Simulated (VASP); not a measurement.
# MgSe (F-43m) in VASP: notebook

The runs below take MgSe through single point, with PBE.

Everything below comes from runs of VASP 6.6.1. Logs are shortened: lines on timing, memory, paths and dates and some standing lists are left out, and cuts for length are marked.

## 1. The cell of the first run

The structure is cubic, space group F-43m (No. 216). Conventional cell: a = 5.965 Å, b = 5.965 Å, c = 5.965 Å, α = 90.00°, β = 90.00°, γ = 90.00°. Mg (site symmetry -43m) has 4 Se at 2.58 Å within 3.4 Å. Se (site symmetry -43m) has 4 Mg at 2.58 Å within 3.4 Å.

## 2. Single point, PBE

Input file INCAR:

```
ALGO = Normal ; EDIFF = 1E-6
ENCUT = 600 ; GGA = PE
GGA_COMPAT = False ; ISIF = 2
ISMEAR = 0 ; LASPH = True
LCHARG = False ; LREAL = False
LWAVE = False ; NBANDS = 11
NELM = 120 ; PREC = Accurate
SIGMA = 0.1
```

Input file KPOINTS:

```
k-points
0
Gamma
  6 6 6
```

Input file POSCAR:

```
MgSe
1.0
    0.0000000000      2.9822970943      2.9822970943
    2.9822970943      0.0000000000      2.9822970943
    2.9822970943      2.9822970943      0.0000000000
Mg Se
1 1
Direct
    0.0000000000      0.0000000000      0.0000000000
    0.7500000000      0.7500000000      0.7500000000
```

Potentials or basis: VASP PAW PBE potentials, release 64 (Mg, Se).

Command:

```
$ cat potpaw_PBE.64/Mg/POTCAR potpaw_PBE.64/Se/POTCAR > POTCAR
$ mpirun -np 1 vasp_std > vasp.out
```

OUTCAR:

```text
EDIFF = 1E-6
   ENCUT = 600
   GGA = PE
   ISIF = 2
   ISMEAR = 0
   LASPH = True
   LREAL = False
   NELM = 120
   PREC = Accurate

 ion  position               nearest neighbor table
   1  0.000  0.000  0.000-   2 2.58   2 2.58   2 2.58   2 2.58
   2  0.750  0.750  0.750-   1 2.58   1 2.58   1 2.58   1 2.58

  LATTYP: Found a face centered cubic cell.
 ALAT       =     5.9645941886

  Lattice vectors:

 A1 = (   0.0000000000,   2.9822970943,   2.9822970943)
 A2 = (   2.9822970943,   0.0000000000,   2.9822970943)
 A3 = (   2.9822970943,   2.9822970943,   0.0000000000)

Analysis of symmetry for initial positions (statically):
=====================================================================
 Subroutine PRICEL returns:
 Original cell was already a primitive cell.

 Routine SETGRP: Setting up the symmetry group for a
 face centered cubic supercell.

 Subroutine GETGRP returns: Found 24 space group operations
 (whereof 24 operations were pure point group operations)
 out of a pool of 48 trial point group operations.

The static configuration has the point symmetry T_d .

Analysis of symmetry for dynamics (positions and initial velocities):
=====================================================================
 Subroutine PRICEL returns:
 Original cell was already a primitive cell.

 Routine SETGRP: Setting up the symmetry group for a
 face centered cubic supercell.

 Subroutine GETGRP returns: Found 24 space group operations
 (whereof 24 operations were pure point group operations)
 out of a pool of 48 trial point group operations.

The dynamic configuration has the point symmetry T_d .

 Subroutine INISYM returns: Found 24 space group operations
 (whereof 24 operations are pure point group operations),
 and found     1 'primitive' translations

----------------------------------------------------------------------------------------

                                     Primitive cell

  volume of cell :      53.0497

  direct lattice vectors                    reciprocal lattice vectors
     0.000000000  2.982297094  2.982297094    -0.167655999  0.167655999  0.167655999
     2.982297094  0.000000000  2.982297094     0.167655999 -0.167655999  0.167655999
     2.982297094  2.982297094  0.000000000     0.167655999  0.167655999 -0.167655999

  length of vectors
     4.217604998  4.217604998  4.217604998     0.290388709  0.290388709  0.290388709

  position of ions in fractional coordinates (direct lattice)
     0.000000000  0.000000000  0.000000000
     0.750000000  0.750000000  0.750000000

  ion indices of the primitive-cell ions
   primitive index   ion index
                 1           1
                 2           2

----------------------------------------------------------------------------------------

 KPOINTS: k-points

Automatic generation of k-mesh.
 Grid dimensions read from file:
 generate k-points for:    6    6    6

 Generating k-lattice:

  Cartesian coordinates                     Fractional coordinates (reciprocal lattice)
    -0.027942667  0.027942667  0.027942667     0.166666667  0.000000000  0.000000000
     0.027942667 -0.027942667  0.027942667     0.000000000  0.166666667  0.000000000
     0.027942667  0.027942667 -0.027942667     0.000000000  0.000000000  0.166666667

  Length of vectors
     0.048398118  0.048398118  0.048398118

  Shift w.r.t. Gamma in fractional coordinates (k-lattice)
     0.000000000  0.000000000  0.000000000

 Subroutine IBZKPT returns following result:
 ===========================================

 Found     16 irreducible k-points:

 Following reciprocal coordinates:
            Coordinates               Weight
  0.000000  0.000000  0.000000      1.000000
  0.166667  0.000000  0.000000      8.000000
  0.333333  0.000000  0.000000      8.000000
  0.500000  0.000000  0.000000      4.000000
  0.166667  0.166667  0.000000      6.000000
  0.333333  0.166667  0.000000     24.000000
[... 8 lines left out ...]
 -0.333333  0.333333  0.166667     24.000000
 -0.333333  0.500000  0.166667     12.000000
   k-points           NKPTS =     16   k-points in BZ     NKDIM =     16   number of bands    NBANDS=     11
   number of dos      NEDOS =    301   number of ions     NIONS =      2
   total plane-waves  NPLWV =  46656
   dimension x,y,z NGX =    36 NGY =   36 NGZ =   36
   dimension x,y,z NGXF=    72 NGYF=   72 NGZF=   72
   ions per type =               1   1
   NGX,Y,Z   is equivalent  to a cutoff of  14.19, 14.19, 14.19 a.u.
   NGXF,Y,Z  is equivalent  to a cutoff of  28.38, 28.38, 28.38 a.u.
 SYSTEM =  unknown system
   PREC   = accura    normal or accurate (medium, high low for compatibility)
   ISTART =      0    job   : 0-new  1-cont  2-samecut
   ICHARG =      2    charge: 1-file 2-atom 10-const
   ISPIN  =      1    spin polarized calculation?
   LNONCOLLINEAR =      F non collinear calculations
   LSORBIT =      F    spin-orbit coupling
   LASPH  =      T    aspherical Exc in radial PAW
   ENCUT  =  600.0 eV  44.10 Ry    6.64 a.u.   8.42  8.42  8.42*2*pi/ulx,y,z
   NELM   =    120;   NELMIN=  2; NELMDL= -5     # of ELM steps
   EDIFF  = 0.1E-05   stopping-criterion for ELM
   LREAL  =      F    real-space projection
   EDIFFG = 0.1E-04   stopping-criterion for IOM
   NSW    =      0    number of steps for IOM
   IBRION =     -1    ionic relax: 0-MD 1-quasi-New 2-CG
   NFREE  =      0    steps in history (QN), initial steepest desc. (CG)
   ISIF   =      2    stress and relaxation
   ISYM   =      2    0-nonsym 1-usesym 2-fastsym
   POTIM  = 0.5000    time-step for ionic-motion
   TEBEG  =    0.0;   TEEND  =   0.0 temperature during run
   PSTRESS=    0.0 pullay stress
   NELECT =       8.0000    total number of electrons
   NUPDOWN=      -1.0000    fix difference up-down
   EMIN   =  10.00;   EMAX   =-10.00  energy-range for DOS
   EFERMI =   0.00;   METHOD = LEGACY
   ISMEAR =     0;   SIGMA  =   0.10  broadening in eV -4-tet -1-fermi 0-gaus
   EFERMI_NEDOS =   21; number of points for ismear=-14 and -15
   IALGO  =     38    algorithm
   IMIX   =      4    mixing-type and parameters
     AMIX     =   0.40;   BMIX     =  1.00
     AMIX_MAG =   1.60;   BMIX_MAG =  1.00
  volume/ion in A,a.u.               =      26.52       179.00
  Fermi-wavevector in a.u.,A,eV,Ry     =   0.871386  1.646681 10.331089  0.759314
  Thomas-Fermi vector in A             =   1.990486
   LORBIT       =      0    0 simple, 1 ext, 2 COOP (PROOUT), +10 PAW based schemes
   GGA     = PE    functional components
   LHFCALC =     F    Hartree Fock is set to
   AEXX    =    0.0000 exact exchange contribution
   IVDW    =     0    specifies the selected vdW correction
   LEPSILON=     F    determine dielectric tensor
   LRPA    =     F    only Hartree local field effects (RPA)
 non-spin polarized calculation
 Gauss-broadening in eV      SIGMA  =   0.10
  energy-cutoff  :      600.00
  volume of cell :       53.05
 maximum number of plane-waves:      1807
 NGX is ok and might be reduce to    36
   NGX = 17   NGY = 17   NGZ = 17

 number of electron       8.0000000 magnetization

 Free energy of the ion-electron system (eV)
  ---------------------------------------------------
  ext. energy  EPLUGINS =         0.00000000
  ---------------------------------------------------
  free energy    TOTEN  =        -7.51750616 eV

  energy without entropy =       -7.51750616  energy(sigma->0) =       -7.51750616

 E-fermi :   1.1203     XC(G=0):  -8.1484

 val. band max:        0.6180824137   @ k =   0.0000   0.0000   0.0000
 cond. band min:       3.2190118823   @ k =   0.0000   0.0000   0.0000
 fundamental gap:      2.6009294686
 Fermi energy:         1.1203327913

 k-point     1 :       0.0000    0.0000    0.0000
  band No.  band energies     occupation
      1     -10.9551      2.00000
      2       0.6181      2.00000
      3       0.6181      2.00000
      4       0.6181      2.00000
      5       3.2190      0.00000
      6       7.7087      0.00000
      7       7.7087      0.00000
      8       7.7087      0.00000
      9      10.8822      0.00000
     10      10.8822      0.00000
     11      12.2229      0.00000

 k-point     2 :       0.1667    0.0000    0.0000
  band No.  band energies     occupation
      1     -10.8318      2.00000
      2      -0.5513      2.00000
      3       0.5178      2.00000
      4       0.5178      2.00000
      5       4.2959      0.00000
      6       7.5141      0.00000
      7       7.9618      0.00000
      8       7.9618      0.00000
      9      10.1990      0.00000
     10      10.1990      0.00000
     11      11.9682      0.00000

 k-point     3 :       0.3333    0.0000    0.0000
  band No.  band energies     occupation
      1     -10.5608      2.00000
      2      -1.9803      2.00000
      3       0.3376      2.00000
      4       0.3376      2.00000
      5       4.8670      0.00000
      6       7.7853      0.00000
      7       7.7853      0.00000
      8       8.2673      0.00000
      9      11.0413      0.00000
     10      11.0413      0.00000
     11      11.3207      0.00000

 k-point     4 :       0.5000    0.0000    0.0000
  band No.  band energies     occupation
      1     -10.4101      2.00000
      2      -2.5534      2.00000
      3       0.2558      2.00000
      4       0.2558      2.00000
      5       4.8118      0.00000
      6       7.5372      0.00000
      7       7.5372      0.00000
      8       8.7643      0.00000
      9      12.1275      0.00000
     10      13.3616      0.00000
     11      13.3616      0.00000
[... 127 lines left out ...]
 k-point    14 :       0.5000    0.3333    0.1667
  band No.  band energies     occupation
      1     -10.3764      2.00000
      2      -1.9256      2.00000
      3      -0.7573      2.00000
      4      -0.1260      2.00000
      5       5.8219      0.00000
      6       6.7967      0.00000
      7       7.4408      0.00000
      8       9.7463      0.00000
      9      10.5030      0.00000
     10      12.8414      0.00000
     11      14.2648      0.00000

 k-point    15 :      -0.3333    0.3333    0.1667
  band No.  band energies     occupation
      1     -10.2744      2.00000
      2      -2.0270      2.00000
      3      -1.1059      2.00000
      4      -0.3308      2.00000
      5       5.9517      0.00000
      6       6.8245      0.00000
      7       8.3964      0.00000
      8       9.2504      0.00000
      9      10.6373      0.00000
     10      12.6832      0.00000
     11      14.1591      0.00000

 k-point    16 :      -0.3333    0.5000    0.1667
  band No.  band energies     occupation
      1     -10.2280      2.00000
      2      -2.0107      2.00000
      3      -0.9906      2.00000
      4      -0.6942      2.00000
      5       5.1900      0.00000
      6       6.7149      0.00000
      7       9.0389      0.00000
      8       9.4333      0.00000
      9      11.9882      0.00000
     10      13.5035      0.00000
     11      14.0441      0.00000

------------------------ aborting loop because EDIFF is reached ----------------------------------------

  FORCE on cell =-STRESS in cart. coord.  units (eV):
  Direction    XX          YY          ZZ          XY          YZ          ZX
  --------------------------------------------------------------------------------------
  -------------------------------------------------------------------------------------
  Total        0.2219790      0.2219790      0.2219790     -0.0000000     -0.0000000     -0.0000000
  in kB        6.7040898      6.7040898      6.7040898     -0.0000000     -0.0000000     -0.0000000
  external PRESSURE =       6.7040898 kB  Pullay stress =       0.0000000 kB

 VOLUME and BASIS-vectors are now :
 -----------------------------------------------------------------------------
  energy-cutoff  :      600.00
  volume of cell :       53.05
      direct lattice vectors                 reciprocal lattice vectors
     0.000000000  2.982297094  2.982297094    -0.167655999  0.167655999  0.167655999
     2.982297094  0.000000000  2.982297094     0.167655999 -0.167655999  0.167655999
     2.982297094  2.982297094  0.000000000     0.167655999  0.167655999 -0.167655999

 POSITION                                       TOTAL-FORCE (eV/Angst)
 -----------------------------------------------------------------------------------
      0.00000      0.00000      0.00000        -0.000000     -0.000000     -0.000000
      4.47345      4.47345      4.47345         0.000000      0.000000      0.000000
 -----------------------------------------------------------------------------------
    total drift:                               -0.000000     -0.000000     -0.000000

  FREE ENERGIE OF THE ION-ELECTRON SYSTEM (eV)
  ---------------------------------------------------
  free  energy   TOTEN  =        -7.5175061642 eV

  energy  without entropy=       -7.5175061642  energy(sigma->0) =       -7.51750616
```

Run time: 13 s. Hardware: 1 thread of Intel Xeon Platinum 8259CL at 2.50GHz (Skylake/Cascade Lake), shared host; peak memory 0.2 GiB.

Results:

* Free energy: -7.5175 eV
* Pressure: 0.7 GPa
* Band gap on the k mesh: 2.60 eV

## 3. Single point, PBE

This run uses another cell than the first one, of 26.91 Å³/atom.

Input file INCAR:

```
PREC = Accurate
ENCUT = 600
EDIFF = 1E-6
ISMEAR = 0
SIGMA = 0.02
LREAL = F
LASPH = T
NELM = 120
ALGO = Normal
ISIF = 2
LWAVE = F
LCHARG = F
GGA = PE
NBANDS = 11
GGA_COMPAT = F
```

Input file KPOINTS:

```
Automatic mesh
0
Gamma
  8 8 8
```

Input file POSCAR:

```
MgSe
1.0
    0.0000000000      2.9965009107      2.9965009107
    2.9965009107      0.0000000000      2.9965009107
    2.9965009107      2.9965009107      0.0000000000
Mg Se
1 1
Direct
    0.0000000000      0.0000000000      0.0000000000
    0.7500000000      0.7500000000      0.7500000000
```

Potentials or basis: VASP PAW PBE potentials, release 64 (Mg, Se).

Command:

```
$ cat potpaw_PBE.64/Mg/POTCAR potpaw_PBE.64/Se/POTCAR > POTCAR
$ mpirun -np 1 vasp_std > vasp.out
```

It took 19 s on 1 thread of Intel Xeon Platinum 8259CL at 2.50GHz (Skylake/Cascade Lake), shared host; peak memory 0.21 GiB.

The run converged. Its results:

```yaml
Free_energy: -7.5200 eV
Pressure: 0.0 GPa
Band_gap_on_the_k_mesh: 2.54 eV
```

Levels at points of the mesh, in eV from the valence-band top:
| k point | band 1 | band 2 | band 3 | band 4 | band 5 | band 6 | band 7 | band 8 | band 9 |
| --- | --- | --- | --- | --- | --- | --- | --- | --- | --- |
| (0.00, 0.00, 0.00) | -11.53 | 0.00 | 0.00 | 0.00 | 2.54 | 7.05 | 7.05 | 7.05 | 10.23 |
| (0.50, 0.00, 0.00) | -11.00 | -3.12 | -0.36 | -0.36 | 4.15 | 6.90 | 6.90 | 8.09 | 11.41 |
| (0.50, 0.50, 0.00) | -10.83 | -2.87 | -1.08 | -1.08 | 3.46 | 4.86 | 10.50 | 11.10 | 11.10 |

## 4. Single point, PBE

This run uses another cell than the first one, of 26.91 Å³/atom.

Input file INCAR:

```
SYSTEM = MgSe
PREC     = Accurate       ! precision mode
ENCUT    = 600            ! plane-wave cutoff, eV
EDIFF    = 1E-6           ! SCF threshold, eV
ISMEAR   = 0              ! smearing method
SIGMA    = 0.02           ! smearing width, eV
LREAL    = .False.        ! projectors in reciprocal space
LASPH    = .True.         ! aspherical terms in the spheres
NELM     = 120            ! most SCF steps
ALGO     = Normal         ! electronic algorithm
ISIF     = 2              ! what is computed and relaxed
LWAVE    = .False.        ! write WAVECAR
LCHARG   = .True.         ! write CHGCAR
GGA      = PE             ! functional
LELF     = .True.         ! ELF
LVHAR    = .True.       
NBANDS   = 11             ! bands
GGA_COMPAT= .False.
```

Input file KPOINTS:

```
regular mesh
0
Gamma
  8 8 8
  0 0 0
```

POSCAR is that of step 3.

Command:

```
$ cat potpaw_PBE.64/Mg/POTCAR potpaw_PBE.64/Se/POTCAR > POTCAR
$ mpirun -np 1 vasp_std > vasp.out
```

Wall time 20 s (1 thread of Intel Xeon Platinum 8259CL at 2.50GHz (Skylake/Cascade Lake), shared host); peak memory 0.21 GiB.

Results (log left out):

- Free energy: -7.5200 eV
- Pressure: 0.0 GPa
- Band gap on the k mesh: 2.54 eV

Levels at points of the mesh, in eV from the valence-band top:
```
           k point  band 1  band 2  band 3  band 4  band 5  band 6  band 7  band 8
(0.00, 0.00, 0.00)  -11.53    0.00    0.00    0.00    2.54    7.05    7.05    7.05
(0.50, 0.00, 0.00)  -11.00   -3.12   -0.36   -0.36    4.15    6.90    6.90    8.09
(0.50, 0.50, 0.00)  -10.83   -2.87   -1.08   -1.08    3.46    4.86   10.50   11.10
```
